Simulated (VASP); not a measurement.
# V (Pm-3n) in VASP: further runs

V is run at these levels: PBEsol; tasks: single point, relaxation of cell and atoms.

Everything below comes from runs of VASP 6.6.1. Logs are shortened: lines on timing, memory, paths and dates and some standing lists are left out, and cuts for length are marked.

## Step 1: The cell of the first run

The structure is cubic, space group Pm-3n (No. 223). The conventional cell has a = 4.728 Å, b = 4.728 Å, c = 4.728 Å, α = 90.00°, β = 90.00°, γ = 90.00°. V (site symmetry m-3) has 12 V at 2.64 Å within 3.5 Å. V (site symmetry -4m2) has 14 V at 2.36 to 2.90 Å within 3.1 Å.

## Step 2: Single point, PBEsol

The input, INCAR:

```
  PREC = Accurate
  ENCUT = 500
  EDIFF = 1E-6
  ISMEAR = -1
  SIGMA = 0.1
  LREAL = F
  LASPH = T
  NELM = 120
  ALGO = Normal
  ISIF = 2
  LWAVE = F
  LCHARG = F
  GGA = PS
  NBANDS = 62
  GGA_COMPAT = F
```

The input, KPOINTS:

```
regular mesh
0
Gamma
  5 5 5
```

The input, POSCAR:

```
V
1.0
    4.7283190912      0.0000000000      0.0000000000
    0.0000000000      4.7283190912      0.0000000000
    0.0000000000      0.0000000000      4.7283190912
V
8
Direct
    1.0000000000      1.0000000000      0.0000000000
    0.5000000000      0.5000000000      0.5000000000
    0.2500000000      1.0000000000      0.5000000000
    0.7500000000      1.0000000000      0.5000000000
    0.5000000000      0.2500000000      0.0000000000
    0.5000000000      0.7500000000      0.0000000000
    0.0000000000      0.5000000000      0.2500000000
    0.0000000000      0.5000000000      0.7500000000
```

Potentials or basis: VASP PAW PBE potentials, release 64 (V_sv).

Command:

```
$ cat potpaw_PBE.64/V_sv/POTCAR > POTCAR
$ mpirun -np 1 vasp_std > vasp.out
```

OUTCAR:

```text
PREC = Accurate
   ENCUT = 500
   EDIFF = 1E-6
   ISMEAR = -1
   LREAL = F
   LASPH = T
   NELM = 120
   ISIF = 2
   GGA = PS

 ion  position               nearest neighbor table
   1  0.000  0.000  0.000-   3 2.64   4 2.64   5 2.64   6 2.64   7 2.64   8 2.64   3 2.64   4 2.64
                             7 2.64   8 2.64   5 2.64   6 2.64
   2  0.500  0.500  0.500-   3 2.64   4 2.64   5 2.64   6 2.64   7 2.64   8 2.64   5 2.64   6 2.64
                             3 2.64   4 2.64   7 2.64   8 2.64
   3  0.250  0.000  0.500-   4 2.36   4 2.36   1 2.64   1 2.64   2 2.64   2 2.64   8 2.90   5 2.90
                             5 2.90   6 2.90   6 2.90   7 2.90   8 2.90   7 2.90
   4  0.750  0.000  0.500-   3 2.36   3 2.36   1 2.64   1 2.64   2 2.64   2 2.64   8 2.90   5 2.90
                             5 2.90   6 2.90   6 2.90   7 2.90   8 2.90   7 2.90
   5  0.500  0.250  0.000-   6 2.36   6 2.36   1 2.64   2 2.64   2 2.64   1 2.64   8 2.90   4 2.90
                             3 2.90   4 2.90   3 2.90   7 2.90   7 2.90   8 2.90
   6  0.500  0.750  0.000-   5 2.36   5 2.36   1 2.64   2 2.64   2 2.64   1 2.64   8 2.90   4 2.90
                             3 2.90   4 2.90   3 2.90   7 2.90   7 2.90   8 2.90
   7  0.000  0.500  0.250-   8 2.36   8 2.36   1 2.64   2 2.64   1 2.64   2 2.64   3 2.90   4 2.90
                             5 2.90   3 2.90   4 2.90   6 2.90   5 2.90   6 2.90
   8  0.000  0.500  0.750-   7 2.36   7 2.36   1 2.64   2 2.64   1 2.64   2 2.64   3 2.90   4 2.90
                             5 2.90   3 2.90   4 2.90   6 2.90   5 2.90   6 2.90

  LATTYP: Found a simple cubic cell.
 ALAT       =     4.7283190912

  Lattice vectors:

 A1 = (   4.7283190912,   0.0000000000,   0.0000000000)
 A2 = (   0.0000000000,   4.7283190912,   0.0000000000)
 A3 = (   0.0000000000,   0.0000000000,   4.7283190912)

Analysis of symmetry for initial positions (statically):
=====================================================================
 Subroutine PRICEL returns:
 Original cell was already a primitive cell.

 Routine SETGRP: Setting up the symmetry group for a
 simple cubic supercell.

 Subroutine GETGRP returns: Found 48 space group operations
 (whereof 24 operations were pure point group operations)
 out of a pool of 48 trial point group operations.

The static configuration has the point symmetry T_h .
 The point group associated with its full space group is O_h .

Analysis of symmetry for dynamics (positions and initial velocities):
=====================================================================
 Subroutine PRICEL returns:
 Original cell was already a primitive cell.

 Routine SETGRP: Setting up the symmetry group for a
 simple cubic supercell.

 Subroutine GETGRP returns: Found 48 space group operations
 (whereof 24 operations were pure point group operations)
 out of a pool of 48 trial point group operations.

The dynamic configuration has the point symmetry T_h .
 The point group associated with its full space group is O_h .

 Subroutine INISYM returns: Found 48 space group operations
 (whereof 24 operations are pure point group operations),
 and found     1 'primitive' translations

----------------------------------------------------------------------------------------

                                     Primitive cell

  volume of cell :     105.7110

  direct lattice vectors                    reciprocal lattice vectors
     4.728319091  0.000000000  0.000000000     0.211491649  0.000000000  0.000000000
     0.000000000  4.728319091  0.000000000     0.000000000  0.211491649  0.000000000
     0.000000000  0.000000000  4.728319091     0.000000000  0.000000000  0.211491649

  length of vectors
     4.728319091  4.728319091  4.728319091     0.211491649  0.211491649  0.211491649

  position of ions in fractional coordinates (direct lattice)
     0.000000000  0.000000000  0.000000000
     0.500000000  0.500000000  0.500000000
     0.250000000  0.000000000  0.500000000
     0.750000000  0.000000000  0.500000000
     0.500000000  0.250000000  0.000000000
     0.500000000  0.750000000  0.000000000
     0.000000000  0.500000000  0.250000000
     0.000000000  0.500000000  0.750000000

  ion indices of the primitive-cell ions
   primitive index   ion index
                 1           1
                 2           2
                 3           3
                 4           4
                 5           5
                 6           6
                 7           7
                 8           8

----------------------------------------------------------------------------------------

 KPOINTS: regular mesh

Automatic generation of k-mesh.
 Grid dimensions read from file:
 generate k-points for:    5    5    5

 Generating k-lattice:

  Cartesian coordinates                     Fractional coordinates (reciprocal lattice)
     0.042298330  0.000000000  0.000000000     0.200000000  0.000000000  0.000000000
     0.000000000  0.042298330  0.000000000     0.000000000  0.200000000  0.000000000
     0.000000000  0.000000000  0.042298330     0.000000000  0.000000000  0.200000000

  Length of vectors
     0.042298330  0.042298330  0.042298330

  Shift w.r.t. Gamma in fractional coordinates (k-lattice)
     0.000000000  0.000000000  0.000000000

 Subroutine IBZKPT returns following result:
 ===========================================

 Found     10 irreducible k-points:

 Following reciprocal coordinates:
            Coordinates               Weight
  0.000000  0.000000  0.000000      1.000000
  0.200000  0.000000  0.000000      6.000000
  0.400000  0.000000  0.000000      6.000000
  0.200000  0.200000  0.000000     12.000000
  0.400000  0.200000  0.000000     24.000000
  0.400000  0.400000  0.000000     12.000000
  0.200000  0.200000  0.200000      8.000000
  0.400000  0.200000  0.200000     24.000000
  0.400000  0.400000  0.200000     24.000000
  0.400000  0.400000  0.400000      8.000000
   k-points           NKPTS =     10   k-points in BZ     NKDIM =     10   number of bands    NBANDS=     62
   number of dos      NEDOS =    301   number of ions     NIONS =      8
   total plane-waves  NPLWV =  46656
   dimension x,y,z NGX =    36 NGY =   36 NGZ =   36
   dimension x,y,z NGXF=    72 NGYF=   72 NGZF=   72
   ions per type =               8
   NGX,Y,Z   is equivalent  to a cutoff of  12.66, 12.66, 12.66 a.u.
   NGXF,Y,Z  is equivalent  to a cutoff of  25.31, 25.31, 25.31 a.u.
 SYSTEM =  unknown system
   PREC   = accura    normal or accurate (medium, high low for compatibility)
   ISTART =      0    job   : 0-new  1-cont  2-samecut
   ICHARG =      2    charge: 1-file 2-atom 10-const
   ISPIN  =      1    spin polarized calculation?
   LNONCOLLINEAR =      F non collinear calculations
   LSORBIT =      F    spin-orbit coupling
   LASPH  =      T    aspherical Exc in radial PAW
   ENCUT  =  500.0 eV  36.75 Ry    6.06 a.u.   8.62  8.62  8.62*2*pi/ulx,y,z
   NELM   =    120;   NELMIN=  2; NELMDL= -5     # of ELM steps
   EDIFF  = 0.1E-05   stopping-criterion for ELM
   LREAL  =      F    real-space projection
   EDIFFG = 0.1E-04   stopping-criterion for IOM
   NSW    =      0    number of steps for IOM
   IBRION =     -1    ionic relax: 0-MD 1-quasi-New 2-CG
   NFREE  =      0    steps in history (QN), initial steepest desc. (CG)
   ISIF   =      2    stress and relaxation
   ISYM   =      2    0-nonsym 1-usesym 2-fastsym
   POTIM  = 0.5000    time-step for ionic-motion
   TEBEG  =    0.0;   TEEND  =   0.0 temperature during run
   PSTRESS=    0.0 pullay stress
   NELECT =     104.0000    total number of electrons
   NUPDOWN=      -1.0000    fix difference up-down
   EMIN   =  10.00;   EMAX   =-10.00  energy-range for DOS
   EFERMI =   0.00;   METHOD = LEGACY
   ISMEAR =    -1;   SIGMA  =   0.10  broadening in eV -4-tet -1-fermi 0-gaus
   EFERMI_NEDOS =   21; number of points for ismear=-14 and -15
   IALGO  =     38    algorithm
   IMIX   =      4    mixing-type and parameters
     AMIX     =   0.40;   BMIX     =  1.00
     AMIX_MAG =   1.60;   BMIX_MAG =  1.00
  volume/ion in A,a.u.               =      13.21        89.17
  Fermi-wavevector in a.u.,A,eV,Ry     =   1.628218  3.076886 36.070313  2.651093
  Thomas-Fermi vector in A             =   2.720885
   LORBIT       =      0    0 simple, 1 ext, 2 COOP (PROOUT), +10 PAW based schemes
   GGA     = PS    functional components
   LHFCALC =     F    Hartree Fock is set to
   AEXX    =    0.0000 exact exchange contribution
   IVDW    =     0    specifies the selected vdW correction
   LEPSILON=     F    determine dielectric tensor
   LRPA    =     F    only Hartree local field effects (RPA)
 non-spin polarized calculation
  energy-cutoff  :      500.00
  volume of cell :      105.71
 maximum number of plane-waves:      2721
 NGX is ok and might be reduce to    36

 number of electron     104.0000131 magnetization

 Free energy of the ion-electron system (eV)
  ---------------------------------------------------
  ext. energy  EPLUGINS =         0.00000000
  ---------------------------------------------------
  free energy    TOTEN  =       -76.82487500 eV

  energy without entropy =      -76.47500042  energy(sigma->0) =      -76.64993771

 E-fermi :   9.8134     XC(G=0): -13.1614

 val. band max:        9.7672440950   @ k =   0.2000   0.2000   0.0000
 cond. band min:       9.8137557479   @ k =   0.4000   0.4000   0.0000
 fundamental gap:      0.0465116529
 Fermi energy:         9.8133717421

 k-point     1 :       0.0000    0.0000    0.0000
  band No.  band energies     occupation
      1     -53.7500      2.00000
      2     -53.5963      2.00000
      3     -53.5963      2.00000
      4     -53.5697      2.00000
      5     -53.4879      2.00000
      6     -53.3902      2.00000
[... 54 lines left out ...]
     61      11.8570      0.00000
     62      11.8573      0.00000

 k-point     2 :       0.2000    0.0000    0.0000
  band No.  band energies     occupation
      1     -53.7333      2.00000
      2     -53.6051      2.00000
      3     -53.5823      2.00000
      4     -53.5691      2.00000
      5     -53.4927      2.00000
      6     -53.4092      2.00000
[... 54 lines left out ...]
     61      11.7169      0.00000
     62      11.9678      0.00000

 k-point     3 :       0.4000    0.0000    0.0000
  band No.  band energies     occupation
      1     -53.6908      2.00000
      2     -53.6410      2.00000
      3     -53.5575      2.00000
      4     -53.5552      2.00000
      5     -53.4938      2.00000
      6     -53.4555      2.00000
[... 54 lines left out ...]
     61      11.6319      0.00000
     62      11.8979      0.00000

 k-point     4 :       0.2000    0.2000    0.0000
  band No.  band energies     occupation
      1     -53.7170      2.00000
      2     -53.5969      2.00000
      3     -53.5861      2.00000
      4     -53.5657      2.00000
      5     -53.4979      2.00000
      6     -53.4143      2.00000
[... 54 lines left out ...]
     61      11.6271      0.00000
     62      11.7132      0.00000

 k-point     5 :       0.4000    0.2000    0.0000
  band No.  band energies     occupation
      1     -53.6760      2.00000
      2     -53.6275      2.00000
      3     -53.5677      2.00000
      4     -53.5451      2.00000
      5     -53.5008      2.00000
      6     -53.4587      2.00000
[... 54 lines left out ...]
     61      11.6887      0.00000
     62      11.8641      0.00000

 k-point     6 :       0.4000    0.4000    0.0000
  band No.  band energies     occupation
      1     -53.6420      2.00000
      2     -53.5974      2.00000
      3     -53.5955      2.00000
      4     -53.5216      2.00000
      5     -53.5132      2.00000
      6     -53.4677      2.00000
[... 54 lines left out ...]
     61      11.8108      0.00000
     62      11.9736      0.00000

 k-point     7 :       0.2000    0.2000    0.2000
  band No.  band energies     occupation
      1     -53.7010      2.00000
      2     -53.5819      2.00000
      3     -53.5819      2.00000
      4     -53.5755      2.00000
      5     -53.5030      2.00000
      6     -53.4140      2.00000
[... 54 lines left out ...]
     61      11.7388      0.00000
     62      11.7390      0.00000

 k-point     8 :       0.4000    0.2000    0.2000
  band No.  band energies     occupation
      1     -53.6610      2.00000
      2     -53.6148      2.00000
      3     -53.5600      2.00000
      4     -53.5521      2.00000
      5     -53.5060      2.00000
      6     -53.4620      2.00000
[... 54 lines left out ...]
     61      11.6709      0.00000
     62      11.7208      0.00000

 k-point     9 :       0.4000    0.4000    0.2000
  band No.  band energies     occupation
      1     -53.6260      2.00000
      2     -53.5879      2.00000
      3     -53.5828      2.00000
      4     -53.5222      2.00000
      5     -53.5214      2.00000
      6     -53.4715      2.00000
[... 54 lines left out ...]
     61      11.9317      0.00000
     62      12.0662      0.00000

 k-point    10 :       0.4000    0.4000    0.4000
  band No.  band energies     occupation
      1     -53.5931      2.00000
      2     -53.5747      2.00000
      3     -53.5380      2.00000
      4     -53.5380      2.00000
      5     -53.5294      2.00000
      6     -53.4732      2.00000
[... 54 lines left out ...]
     61      12.1729      0.00000
     62      12.1869      0.00000

------------------------ aborting loop because EDIFF is reached ----------------------------------------

  FORCE on cell =-STRESS in cart. coord.  units (eV):
  Direction    XX          YY          ZZ          XY          YZ          ZX
  --------------------------------------------------------------------------------------
  -------------------------------------------------------------------------------------
  Total        0.1118386      0.1118386      0.1118386      0.0000000      0.0000000     -0.0000000
  in kB        1.6950481      1.6950481      1.6950481      0.0000000      0.0000000     -0.0000000
  external PRESSURE =       1.6950481 kB  Pullay stress =       0.0000000 kB

 VOLUME and BASIS-vectors are now :
 -----------------------------------------------------------------------------
  energy-cutoff  :      500.00
  volume of cell :      105.71
      direct lattice vectors                 reciprocal lattice vectors
     4.728319091  0.000000000  0.000000000     0.211491649  0.000000000  0.000000000
     0.000000000  4.728319091  0.000000000     0.000000000  0.211491649  0.000000000
     0.000000000  0.000000000  4.728319091     0.000000000  0.000000000  0.211491649

 POSITION                                       TOTAL-FORCE (eV/Angst)
 -----------------------------------------------------------------------------------
      0.00000      0.00000      0.00000        -0.000000      0.000000     -0.000000
      2.36416      2.36416      2.36416        -0.000000      0.000000     -0.000000
      1.18208      0.00000      2.36416        -0.000000     -0.000000      0.000000
      3.54624      0.00000      2.36416         0.000000     -0.000000     -0.000000
      2.36416      1.18208      0.00000        -0.000000      0.000000      0.000000
      2.36416      3.54624      0.00000         0.000000     -0.000000     -0.000000
      0.00000      2.36416      1.18208        -0.000000      0.000000      0.000000
      0.00000      2.36416      3.54624         0.000000     -0.000000     -0.000000
 -----------------------------------------------------------------------------------
    total drift:                                0.000000      0.000000     -0.000000

  FREE ENERGIE OF THE ION-ELECTRON SYSTEM (eV)
  ---------------------------------------------------
  free  energy   TOTEN  =       -76.8248750002 eV

  energy  without entropy=      -76.4750004218  energy(sigma->0) =      -76.64993771
```

Run time: 72 s. Hardware: 1 thread of Intel Xeon (Emerald Rapids), shared host; peak memory 0.21 GiB.

Results:

```yaml
Free_energy: -76.8249 eV
Pressure: 0.2 GPa
Band_gap_on_the_k_mesh: zero (bands 52 and 53 overlap by 0.13 eV)
```

Levels at points of the mesh, in eV from the Fermi level:
```tsv
k point	band 48	band 49	band 50	band 51	band 52	band 53	band 54	band 55	band 56	band 57
(0.00, 0.00, 0.00)	-0.62	-0.62	-0.62	-0.62	-0.62	0.00	0.00	0.61	0.61	0.61
```

Caveat: the PAW data sets were made with another functional, which shifts forces and pressure a little.

## Step 3: Relaxation of cell and atoms, PBEsol

This run uses another cell than the first one, of 13.83 Å³/atom.

The input, INCAR:

```
PREC = Accurate
ENCUT = 500
EDIFF = 1E-7
ISMEAR = -1
SIGMA = 0.1
LREAL = F
LASPH = T
NELM = 120
ALGO = Normal
ISIF = 3
LWAVE = F
LCHARG = F
GGA = PS
IBRION = 2
NSW = 80
EDIFFG = -0.01
GGA_COMPAT = F
NELMIN = 4
```

The input, KPOINTS:

```
Automatic mesh
0
Gamma
  5 5 5
```

The input, POSCAR:

```
V
1.0
    4.8003007812      0.0000000000      0.0000000000
    0.0000000000      4.8003007812      0.0000000000
    0.0000000000      0.0000000000      4.8003007812
V
8
Direct
    0.0000000000      0.0000000000      0.0000000000
    0.5000000000      0.5000000000      0.5000000000
    0.2500000000      0.0000000000      0.5000000000
    0.7500000000      0.0000000000      0.5000000000
    0.5000000000      0.2500000000      0.0000000000
    0.5000000000      0.7500000000      0.0000000000
    0.0000000000      0.5000000000      0.2500000000
    0.0000000000      0.5000000000      0.7500000000
```

Potentials or basis: VASP PAW PBE potentials, release 64 (V_sv).

Command:

```
$ cat potpaw_PBE.64/V_sv/POTCAR > POTCAR
$ mpirun -np 1 vasp_std > vasp.out
```

It took 3.6 min on 1 thread of Intel Xeon (Emerald Rapids), shared host; peak memory 0.23 GiB.

The run converged. Its results:

```
Free energy                           : -76.8288 eV
Relaxed volume                        : 13.23 Å³/atom
Relaxed cell                          : a = 4.730 Å, b = 4.730 Å, c = 4.730 Å, α = 90.00°, β = 90.00°, γ = 90.00°
Space group after relaxing (to 0.1 Å) : Pm-3n (No. 223)
Energy gained by relaxing             : 15.5 meV/atom
Ionic steps                           : 4
Pressure after relaxing               : 0.0 GPa
Band gap on the k mesh                : zero (bands 52 and 53 overlap by 0.13 eV)
```

Step by step:
| step | energy change (eV) | largest force (eV/Å) | pressure (GPa) | volume (Å³) |
| --- | --- | --- | --- | --- |
| 1 | 0.0000 | 0.0000 | -8.06 | 110.61 |
| 2 | 0.1057 | 0.0000 | 12.87 | 99.85 |
| 3 | -0.1243 | 0.0000 | -0.13 | 105.91 |
| 4 | -0.1243 | 0.0000 | 0.04 | 105.81 |

Final structure:
```yaml
crystal:
  lattice:
    - [4.72987, 0.00000, 0.00000]
    - [0.00000, 4.72987, 0.00000]
    - [0.00000, 0.00000, 4.72987]
  atoms:
    - { symbol: V, position: [0.00000, 0.00000, 0.00000] }
    - { symbol: V, position: [0.50000, 0.50000, 0.50000] }
    - { symbol: V, position: [0.25000, 0.00000, 0.50000] }
    - { symbol: V, position: [0.75000, 0.00000, 0.50000] }
    - { symbol: V, position: [0.50000, 0.25000, 0.00000] }
    - { symbol: V, position: [0.50000, 0.75000, 0.00000] }
    - { symbol: V, position: [0.00000, 0.50000, 0.25000] }
    - { symbol: V, position: [0.00000, 0.50000, 0.75000] }
```

Levels at points of the mesh, in eV from the Fermi level:
```
           k point  band 50  band 51  band 52  band 53  band 54  band 55
(0.00, 0.00, 0.00)    -0.62    -0.62    -0.62     0.00     0.00     0.61
```

Caveat: the PAW data sets were made with another functional, which shifts forces and pressure a little.

The gap in the log of VASP goes by the Fermi energy; the results here count the filled bands.